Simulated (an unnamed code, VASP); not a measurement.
# PW in VASP and in the unnamed code

File INCAR:

```
PREC = Accurate ; ENCUT = 600
EDIFF = 1E-6 ; ISMEAR = -1
SIGMA = 0.1 ; LREAL = False
LASPH = True ; NELM = 60
ALGO = Normal ; ISIF = 3
LWAVE = False ; LCHARG = False
IBRION = 2 ; NSW = 60
EDIFFG = -0.005
```

KPOINTS

```
regular mesh
0
Gamma
  12 12 12
```

File POSCAR:

```
PW
1.0
    0.0000000000      2.8500603755      2.8500603755
    2.8500603755      0.0000000000      2.8500603755
    2.8500603755      2.8500603755      0.0000000000
W P
1 1
Direct
    0.0000000000      0.0000000000      0.0000000000
    0.2500000000      0.2500000000      0.2500000000
```

Input for the unnamed code:

```yaml
crystal:
  lattice:
    - [0.0, 2.8500603755, 2.8500603755]
    - [2.8500603755, 0.0, 2.8500603755]
    - [2.8500603755, 2.8500603755, 0.0]
  atoms:
    - { symbol: W, position: [0.0, 0.0, 0.0] }
    - { symbol: P, position: [0.25, 0.25, 0.25] }
kpoints:
  mp_grid: { grid: [12, 12, 12] }
scf:
  occupations: { method: fermi_dirac, width: 0.1 }
hamiltonian:
  xc: lda
  pseudopotentials: { kind: paw }
output:
  forces: true
  stress: true
  write_density: true
  write_potential: true
  elf: true
  volumetric_format: npy
relax:
  f_tol: 0.005
  max_steps: 40
  cell: {}
```

Alike in both runs: task relaxation of cell and atoms; functional LDA; k mesh 12 × 12 × 12; occupations fermi-dirac, width 0.1 eV; no spin polarisation.

```csv
,VASP,unnamed code
version,VASP 6.6.1,unnamed code
potentials or method,"VASP PAW LDA potentials, release 64 (W_sv, P)","PAW with the unnamed code's default frozen-core files, scalar-relativistic"
plane-wave cutoff (eV),600,420
valence electrons in the cell,19,19
```

```tsv
	VASP	unnamed code	unnamed code less VASP
relaxed volume (Å³/atom)	19.11	19.06	-0.051
relaxed cell length with the largest relative difference (Å)	3.781	3.777	-0.0034
```

LDA's correlation is that of Perdew and Zunger in VASP and of Perdew and Wang (1992) in the unnamed code.

Neither program's run includes spin-orbit coupling. Noted on VASP's run: the volume moved by over 15 %.

Run times:

- unnamed code: 25 s of wall time on 1 thread of an Arm Neoverse V1, started by `dft run input.yaml --threads 1 --pin off --max-ram 2048MiB --backend cpu --events-out ev --progress --plain --runs-dir out`.

Each time is that of a single run on a shared host, so it is rough. The unnamed code's time covers its whole relaxation, of 6 steps. The unnamed code was a development build.
